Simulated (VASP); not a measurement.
Re, 2 atoms in the cell. It takes space group P6_3/mmc (No. 194, hexagonal). The conventional cell has a = 2.761 Å, b = 2.761 Å, c = 4.458 Å, α = 90.00°, β = 90.00°, γ = 120.00°. Within 3.6 Å of Re (site symmetry -6m2) lie 12 Re at 2.74 to 2.76 Å. 

| Property | Result |
| --- | --- |
| Program | VASP 6.6.1 |
| Task | single point |
| Functional | PBEsol |
| Potentials or basis | VASP PAW PBE potentials, release 64 (Re) |
| Cutoff | 600 eV |
| k mesh | 12 × 12 × 7 |
| Occupations | fermi-dirac, width 0.08 eV |
| Spin | no spin polarisation |
| Dipole correction | no |
| Further INCAR settings | ALGO = Normal; EDIFF = 1e-06; NBANDS = 14 |

Potentials or basis: VASP PAW PBE potentials, release 64 (Re).

The run is started by

```bash
$ cat potpaw_PBE.64/Re/POTCAR > POTCAR
$ mpirun -np 1 vasp_std > vasp.out
```

Hardware: 1 thread of Intel(R) Xeon(R) Processor (Emerald Rapids), with other jobs on the host.

Question: How long does it take, and how much memory?

Answer: It took 34 s on 1 thread of Intel(R) Xeon(R) Processor (Emerald Rapids) (shared host), peak memory 0.17 GiB. Counts: scf iterations 11, k points 76.
